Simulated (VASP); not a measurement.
# NiO2 (P-3m1) in VASP: further runs, part 2 of 2

VASP 6.6.1. Earlier steps stand in the parts before.

## (4) Single point, LDA

This run uses another cell than the first one, of the same volume but with other edges.

Input file INCAR:

```
SYSTEM = NiO2
PREC = Accurate
ENCUT = 700
EDIFF = 1E-6
ISMEAR = 0
SIGMA = 0.05
LREAL = .False.
LASPH = .True.
NELM = 120
ALGO = Normal
ISIF = 2
LWAVE = .False.
LCHARG = .False.
GGA = CA
NBANDS = 22
GGA_COMPAT = .False.
```

Input file KPOINTS:

```
regular mesh
0
Gamma
  12 12 6
  0 0 0
```

Input file POSCAR:

```
NiO2
1.0
    2.6872726493      0.0000000000      0.0000000000
   -1.3436363247      2.3272463812      0.0000000000
    0.0000000000      0.0000000000      4.4458238710
Ni O
1 2
Direct
    0.0000000000      0.0000000000      0.5000000000
    0.6666666667      0.3333333333      0.7305104846
    0.3333333333      0.6666666667      0.2694895154
```

Potentials or basis: VASP PAW LDA potentials, release 64 (Ni_sv_GW, O).

Command:

```
$ cat potpaw_LDA.64/Ni_sv_GW/POTCAR potpaw_LDA.64/O/POTCAR > POTCAR
$ mpirun -np 1 vasp_std > vasp.out
```

OUTCAR:

```text
SYSTEM = NiO2
   PREC = Accurate
   ENCUT = 700
   EDIFF = 1E-6
   ISMEAR = 0
   LREAL = .False.
   LASPH = .True.
   NELM = 120
   ISIF = 2
   GGA = CA

 ion  position               nearest neighbor table
   1  0.000  0.000  0.500-   2 1.86   3 1.86   2 1.86   3 1.86   2 1.86   3 1.86
   2  0.667  0.333  0.731-   1 1.86   1 1.86   1 1.86
   3  0.333  0.667  0.269-   1 1.86   1 1.86   1 1.86

  LATTYP: Found a hexagonal cell.
 ALAT       =     2.6872726493
 C/A-ratio  =     1.6544000000

  Lattice vectors:

 A1 = (   2.6872726493,   0.0000000000,   0.0000000000)
 A2 = (  -1.3436363247,   2.3272463812,   0.0000000000)
 A3 = (   0.0000000000,   0.0000000000,   4.4458238710)

Analysis of symmetry for initial positions (statically):
=====================================================================
 Subroutine PRICEL returns:
 Original cell was already a primitive cell.

 Routine SETGRP: Setting up the symmetry group for a
 hexagonal supercell.

 Subroutine GETGRP returns: Found 12 space group operations
 (whereof 12 operations were pure point group operations)
 out of a pool of 24 trial point group operations.

The static configuration has the point symmetry D_3d.
[... 162 lines left out ...]

 E-fermi :   3.7642     XC(G=0): -12.5036

 val. band max:        3.1957908184   @ k =   0.0833   0.0833   0.5000
 cond. band min:       3.9817801397   @ k =   0.2500   0.0000   0.3333
 fundamental gap:      0.7859893213
 Fermi energy:         3.7641706643

 k-point     1 :       0.0000    0.0000    0.0000
  band No.  band energies     occupation
      1    -100.0717      2.00000
      2     -61.0413      2.00000
      3     -61.0413      2.00000
      4     -60.9748      2.00000
      5     -16.5997      2.00000
      6     -14.1339      2.00000
[... 589 lines left out ...]
     21      21.3947      0.00000
     22      24.0078      0.00000

 [... further k-points ...]

------------------------ aborting loop because EDIFF is reached ----------------------------------------

  FORCE on cell =-STRESS in cart. coord.  units (eV):
  Direction    XX          YY          ZZ          XY          YZ          ZX
  --------------------------------------------------------------------------------------
  -------------------------------------------------------------------------------------
  Total        0.8145013      0.8145013     -2.6498142     -0.0000000     -0.0000000     -0.0000000
  in kB       46.9349121     46.9349121   -152.6931852     -0.0000000     -0.0000000     -0.0000000
  external PRESSURE =     -19.6077870 kB  Pullay stress =       0.0000000 kB

 VOLUME and BASIS-vectors are now :
 -----------------------------------------------------------------------------
  energy-cutoff  :      700.00
  volume of cell :       27.80
      direct lattice vectors                 reciprocal lattice vectors
     2.687272649  0.000000000  0.000000000     0.372124503  0.214846182  0.000000000
    -1.343636325  2.327246381  0.000000000     0.000000000  0.429692364  0.000000000
     0.000000000  0.000000000  4.445823871     0.000000000  0.000000000  0.224930188

 POSITION                                       TOTAL-FORCE (eV/Angst)
 -----------------------------------------------------------------------------------
      0.00000      0.00000      2.22291         0.000000      0.000000     -0.000000
      1.34364      0.77575      3.24772        -0.000000      0.000000     -1.220844
     -0.00000      1.55150      1.19810         0.000000      0.000000      1.220844
 -----------------------------------------------------------------------------------
    total drift:                               -0.000000     -0.000000      0.000000

  FREE ENERGIE OF THE ION-ELECTRON SYSTEM (eV)
  ---------------------------------------------------
  free  energy   TOTEN  =       -20.9398027568 eV

  energy  without entropy=      -20.9398027568  energy(sigma->0) =      -20.93980276
```

OSZICAR:

```text
N       E                     dE             d eps       ncg     rms          rms(c)
DAV:   1     0.331824236783E+03    0.33182E+03   -0.22094E+04  7204   0.527E+03
DAV:   2    -0.142630973407E+02   -0.34609E+03   -0.32787E+03  7096   0.108E+03
DAV:   3    -0.345539958547E+02   -0.20291E+02   -0.20120E+02  7168   0.291E+02
DAV:   4    -0.349685855827E+02   -0.41459E+00   -0.41413E+00  6208   0.254E+01
DAV:   5    -0.349827932636E+02   -0.14208E-01   -0.14202E-01  5948   0.418E+00    0.291E+01
DAV:   6    -0.422738918266E+02   -0.72911E+01   -0.26087E+02  6562   0.766E+02    0.370E+01
DAV:   7    -0.210143720999E+02    0.21260E+02   -0.69860E+01  6956   0.657E+02    0.560E+00
DAV:   8    -0.209756157845E+02    0.38756E-01   -0.31557E+00  7014   0.354E+01    0.272E+00
DAV:   9    -0.209433164756E+02    0.32299E-01   -0.62637E-02  6826   0.536E+00    0.998E-01
DAV:  10    -0.209409214610E+02    0.23950E-02   -0.20070E-02  7472   0.860E+00    0.312E-01
DAV:  11    -0.209401989497E+02    0.72251E-03   -0.96473E-03  6982   0.751E+00    0.196E-01
DAV:  12    -0.209399122490E+02    0.28670E-03   -0.28595E-03  6864   0.448E+00    0.103E-01
DAV:  13    -0.209398106429E+02    0.10161E-03   -0.52847E-04  7268   0.177E+00    0.247E-02
DAV:  14    -0.209398029565E+02    0.76864E-05   -0.32214E-05  6250   0.293E-01    0.419E-03
DAV:  15    -0.209398027568E+02    0.19968E-06   -0.23766E-06  3660   0.957E-02
   1 F= -.20939803E+02 E0= -.20939803E+02  d E =-.116364E-11
```

stdout:

```text
POSCAR found type information on POSCAR NiO
 POSCAR found :  2 types and       3 ions
 scaLAPACK will be used
 LDA part: xc-table for (Slater(with rela. corr.)+CA(PZ))
 , standard interpolation
 POSCAR, INCAR and KPOINTS ok, starting setup
 FFT: planning ... GRIDC
 FFT: planning ... GRID_SOFT
 FFT: planning ... GRID
 WAVECAR not read
 entering main loop
```

Wall time 64 s (1 thread of AMD EPYC 9R45 (Zen 5), shared host); peak memory 0.19 GiB.

What came out:

```
Free energy            : -20.9398 eV
Pressure               : -2.0 GPa
Largest force          : 1.221 eV/Å
Band gap on the k mesh : 0.79 eV (least direct gap 0.90 eV)
```

Forces in eV/Å, atoms in the order of the input:
```
Ni   0.000  0.000  0.000
O    0.000  0.000 -1.221
O    0.000  0.000  1.221
```

Levels at points of the mesh, in eV from the valence-band top:
| k point | band 11 | band 12 | band 13 | band 14 | band 15 | band 16 | band 17 | band 18 | band 19 | band 20 |
| --- | --- | --- | --- | --- | --- | --- | --- | --- | --- | --- |
| (0.00, 0.00, 0.00) | -2.29 | -0.95 | -0.95 | -0.84 | -0.73 | 2.08 | 2.08 | 8.11 | 11.38 | 15.84 |
| (0.50, 0.00, 0.00) | -2.83 | -2.60 | -1.88 | -1.66 | -0.92 | 1.67 | 2.09 | 12.23 | 13.86 | 14.57 |
| (0.00, 0.00, 0.50) | -2.29 | -2.29 | -1.04 | -1.04 | -0.25 | 2.17 | 2.17 | 9.98 | 10.76 | 15.34 |
| (0.50, 0.00, 0.50) | -2.41 | -2.01 | -1.77 | -1.66 | -1.02 | 1.73 | 1.91 | 11.44 | 13.15 | 15.57 |

Caveat: the stress differs along the axes, from -15 to 5 GPa; the run has no spin polarisation; forces of over 1 eV/Å act on the atoms, so gaps and moduli don't describe the material at rest.

## (5) Single point, LDA

This run uses another cell than the first one, of the same volume but with other edges.

INCAR is that of step 4.

Input file KPOINTS:

```
Automatic mesh
0
Gamma
  12 12 6
  0 0 0
```

Input file POSCAR:

```
NiO2
1.0
    2.6872726493      0.0000000000      0.0000000000
   -1.3436363247      2.3272463812      0.0000000000
    0.0000000000      0.0000000000      4.4458238710
Ni O
1 2
Direct
    0.0000000000      0.0000000000      0.5000000000
    0.6666666667      0.3333333333      0.6948483030
    0.3333333333      0.6666666667      0.3051516970
```

Command:

```
$ cat potpaw_LDA.64/Ni_sv_GW/POTCAR potpaw_LDA.64/O/POTCAR > POTCAR
$ mpirun -np 1 vasp_std > vasp.out
```

It took 1.7 min on 1 thread of Intel Xeon Platinum 8259CL at 2.50GHz (Skylake/Cascade Lake), shared host; peak memory 0.23 GiB.

It converged, with:

```yaml
Free_energy: -20.8011 eV
Pressure: 28.7 GPa
Largest_force: 2.297 eV/Å
Band_gap_on_the_k_mesh: 1.02 eV (least direct gap 1.41 eV)
```

Forces in eV/Å, atoms in the order of the input:
```
Ni   0.000  0.000  0.000
O    0.000  0.000  2.297
O    0.000  0.000 -2.297
```

Stress tensor (GPa, compression positive):
```
32.69  0.00  0.00
 0.00 32.69  0.00
 0.00  0.00 20.78
```

Levels at points of the mesh, in eV from the valence-band top:
| k point | band 12 | band 13 | band 14 | band 15 | band 16 | band 17 | band 18 | band 19 |
| --- | --- | --- | --- | --- | --- | --- | --- | --- |
| (0.00, 0.00, 0.00) | -1.58 | -1.58 | -1.32 | -0.46 | 2.53 | 2.53 | 8.25 | 11.45 |
| (0.50, 0.00, 0.00) | -2.68 | -2.32 | -2.14 | -1.26 | 1.71 | 2.45 | 12.94 | 13.34 |
| (0.00, 0.00, 0.50) | -2.77 | -1.61 | -1.61 | -0.03 | 2.58 | 2.58 | 10.10 | 11.24 |
| (0.50, 0.00, 0.50) | -2.32 | -2.16 | -1.99 | -1.40 | 1.73 | 2.37 | 11.68 | 13.45 |

Caveat: the stress differs along the axes, from 21 to 33 GPa; the run has no spin polarisation; forces of over 1 eV/Å act on the atoms, so gaps and moduli don't describe the material at rest. Spin polarisation is off, so any magnetic state and its effect on volume and gap are missing.

## (6) Single point, LDA

This run uses another cell than the first one, of the same volume but with other edges.

Input file INCAR:

```
PREC = Accurate ; ENCUT = 700
EDIFF = 1E-6 ; ISMEAR = 0
SIGMA = 0.05 ; LREAL = F
LASPH = T ; NELM = 120
ALGO = Normal ; ISIF = 2
LWAVE = F ; LCHARG = T
GGA = CA ; LELF = T
LVHAR = T ; NBANDS = 22
GGA_COMPAT = F
```

Input file KPOINTS:

```
regular mesh
0
Gamma
  12 12 6
```

Input file POSCAR:

```
NiO2
1.0
    2.7239885620      0.0000000000      0.0000000000
   -1.3619942810      2.3590432943      0.0000000000
    0.0000000000      0.0000000000      4.3267834318
Ni O
1 2
Direct
    0.0000000000      0.0000000000      0.5000000000
    0.6666666667      0.3333333333      0.6829609091
    0.3333333333      0.6666666667      0.3170390909
```

Potentials or basis: VASP PAW LDA potentials, release 64 (Ni_sv_GW, O).

Command:

```
$ cat potpaw_LDA.64/Ni_sv_GW/POTCAR potpaw_LDA.64/O/POTCAR > POTCAR
$ mpirun -np 1 vasp_std > vasp.out
```

OUTCAR:

```text
PREC = Accurate
   ENCUT = 700
   EDIFF = 1E-6
   ISMEAR = 0
   LREAL = F
   LASPH = T
   NELM = 120
   ISIF = 2
   GGA = CA

 ion  position               nearest neighbor table
   1  0.000  0.000  0.500-   2 1.76   3 1.76   3 1.76   2 1.76   2 1.76   3 1.76
   2  0.667  0.333  0.683-   1 1.76   1 1.76   1 1.76
   3  0.333  0.667  0.317-   1 1.76   1 1.76   1 1.76

  LATTYP: Found a hexagonal cell.
 ALAT       =     2.7239885620
 C/A-ratio  =     1.5884000000

  Lattice vectors:

 A1 = (   2.7239885620,   0.0000000000,   0.0000000000)
 A2 = (  -1.3619942810,   2.3590432943,   0.0000000000)
 A3 = (   0.0000000000,   0.0000000000,   4.3267834318)

Analysis of symmetry for initial positions (statically):
=====================================================================
 Subroutine PRICEL returns:
 Original cell was already a primitive cell.

 Routine SETGRP: Setting up the symmetry group for a
 hexagonal supercell.

 Subroutine GETGRP returns: Found 12 space group operations
[... 162 lines left out ...]
  ---------------------------------------------------
  free energy    TOTEN  =       -20.53617252 eV

  energy without entropy =      -20.53617252  energy(sigma->0) =      -20.53617252

 E-fermi :   3.9379     XC(G=0): -12.1963

 val. band max:        3.6803959462   @ k =   0.0000   0.0000   0.5000
 cond. band min:       4.5514289240   @ k =   0.3333  -0.0000   0.3333
 fundamental gap:      0.8710329778
 Fermi energy:         3.9378745011

 k-point     1 :       0.0000    0.0000    0.0000
  band No.  band energies     occupation
      1    -100.2375      2.00000
      2     -61.3901      2.00000
      3     -61.3901      2.00000
      4     -60.8369      2.00000
      5     -17.8637      2.00000
      6     -13.7033      2.00000
[... 589 lines left out ...]
     21      21.3631      0.00000
     22      24.3015      0.00000

 [... further k-points ...]

------------------------ aborting loop because EDIFF is reached ----------------------------------------

  FORCE on cell =-STRESS in cart. coord.  units (eV):
  Direction    XX          YY          ZZ          XY          YZ          ZX
  --------------------------------------------------------------------------------------
  -------------------------------------------------------------------------------------
  Total        6.8297981      6.8297981      5.3634415      0.0000000      0.0000000      0.0000000
  in kB      393.5610392    393.5610392    309.0635459      0.0000000      0.0000000      0.0000000
  external PRESSURE =     365.3952081 kB  Pullay stress =       0.0000000 kB

 VOLUME and BASIS-vectors are now :
 -----------------------------------------------------------------------------
  energy-cutoff  :      700.00
  volume of cell :       27.80
      direct lattice vectors                 reciprocal lattice vectors
     2.723988562  0.000000000  0.000000000     0.367108737  0.211950328  0.000000000
    -1.361994281  2.359043294  0.000000000     0.000000000  0.423900656  0.000000000
     0.000000000  0.000000000  4.326783432     0.000000000  0.000000000  0.231118570

 POSITION                                       TOTAL-FORCE (eV/Angst)
 -----------------------------------------------------------------------------------
      0.00000      0.00000      2.16339        -0.000000      0.000000      0.000000
      1.36199      0.78635      2.95502         0.000000     -0.000000      3.654420
     -0.00000      1.57270      1.37176        -0.000000      0.000000     -3.654420
 -----------------------------------------------------------------------------------
    total drift:                                0.000000      0.000000     -0.000000

  FREE ENERGIE OF THE ION-ELECTRON SYSTEM (eV)
  ---------------------------------------------------
  free  energy   TOTEN  =       -20.5361725203 eV

  energy  without entropy=      -20.5361725203  energy(sigma->0) =      -20.53617252
```

OSZICAR:

```text
N       E                     dE             d eps       ncg     rms          rms(c)
DAV:   1     0.342426951802E+03    0.34243E+03   -0.22137E+04  7104   0.535E+03
DAV:   2    -0.127144687227E+02   -0.35514E+03   -0.33508E+03  7086   0.110E+03
DAV:   3    -0.336992803181E+02   -0.20985E+02   -0.20812E+02  7170   0.296E+02
DAV:   4    -0.341669457621E+02   -0.46767E+00   -0.46741E+00  6130   0.270E+01
DAV:   5    -0.341846032455E+02   -0.17657E-01   -0.17653E-01  5934   0.460E+00    0.290E+01
DAV:   6    -0.372253006150E+02   -0.30407E+01   -0.22227E+02  6454   0.774E+02    0.346E+01
DAV:   7    -0.207347178442E+02    0.16491E+02   -0.72326E+01  6552   0.691E+02    0.678E+00
DAV:   8    -0.205844125045E+02    0.15031E+00   -0.34575E+00  7494   0.528E+01    0.310E+00
DAV:   9    -0.205375246139E+02    0.46888E-01   -0.14040E-01  7764   0.213E+01    0.917E-01
DAV:  10    -0.205363332772E+02    0.11913E-02   -0.11946E-02  6532   0.535E+00    0.143E-01
DAV:  11    -0.205364004276E+02   -0.67150E-04   -0.26472E-03  6578   0.424E+00    0.150E-01
DAV:  12    -0.205361962788E+02    0.20415E-03   -0.17492E-03  6638   0.325E+00    0.445E-02
DAV:  13    -0.205361801456E+02    0.16133E-04   -0.25332E-04  7320   0.113E+00    0.269E-02
DAV:  14    -0.205361724777E+02    0.76679E-05   -0.37695E-05  6894   0.425E-01    0.203E-03
DAV:  15    -0.205361725203E+02   -0.42542E-07   -0.10777E-06  3150   0.569E-02
   1 F= -.20536173E+02 E0= -.20536173E+02  d E =-.544521E-15
```

stdout:

```text
POSCAR found type information on POSCAR NiO
 POSCAR found :  2 types and       3 ions
 scaLAPACK will be used
 LDA part: xc-table for (Slater(with rela. corr.)+CA(PZ))
 , standard interpolation
 POSCAR, INCAR and KPOINTS ok, starting setup
 FFT: planning ... GRIDC
 FFT: planning ... GRID_SOFT
 FFT: planning ... GRID
 WAVECAR not read
 entering main loop
```

Run time: 57 s. Hardware: 1 thread of AMD EPYC 9R45 (Zen 5), shared host; peak memory 0.2 GiB.

Results:

```yaml
Free_energy: -20.5362 eV
Pressure: 36.5 GPa
Largest_force: 3.654 eV/Å
Band_gap_on_the_k_mesh: 0.87 eV (least direct gap 1.50 eV)
```

Forces in eV/Å, atoms in the order of the input:
```
Ni   0.000  0.000  0.000
O    0.000  0.000  3.654
O    0.000  0.000 -3.654
```

Caveat: the stress differs along the axes, from 31 to 39 GPa; the run has no spin polarisation; forces of over 1 eV/Å act on the atoms, so gaps and moduli don't describe the material at rest.

## (7) Overview

```tsv
cell	gap on the mesh (eV)	pressure (GPa)	largest force (eV/Å)
a = 2.653, b = 2.653, c = 4.563 Å, angles 90.0, 90.0, 120.0°, 3 atoms, atomic positions A	1.11	32.6	2.24
a = 2.763, b = 2.763, c = 4.206 Å, angles 90.0, 90.0, 120.0°, 3 atoms, atomic positions B	0.73	31.2	3.55
a = 2.687, b = 2.687, c = 4.446 Å, angles 90.0, 90.0, 120.0°, 3 atoms, atomic positions C	0.79	-2.0	1.22
a = 2.687, b = 2.687, c = 4.446 Å, angles 90.0, 90.0, 120.0°, 3 atoms, atomic positions A	1.02	28.7	2.30
a = 2.724, b = 2.724, c = 4.327 Å, angles 90.0, 90.0, 120.0°, 3 atoms, atomic positions B	0.87	36.5	3.65
```

Alike in all rows: task single point; level LDA; potentials or basis VASP PAW LDA potentials, release 64 (Ni_sv_GW, O); no spin polarisation; k mesh 12 × 12 × 6; cutoff (eV) 700; smearing gaussian 0.05 eV.

Caveats: the run has no spin polarisation; forces of over 1 eV/Å act on the atoms, so gaps and moduli don't describe the material at rest; the stress differs along the axes, from 21 to 39 GPa (at least some runs); the cell stands under pressure (at least some runs); the stress differs along the axes, from -15 to 5 GPa (at least some runs); the stress differs along the axes, from 21 to 33 GPa (at least some runs); the stress differs along the axes, from 31 to 39 GPa (at least some runs).

Total energies depend on the potentials used, so only differences within one code and one set of settings carry meaning.
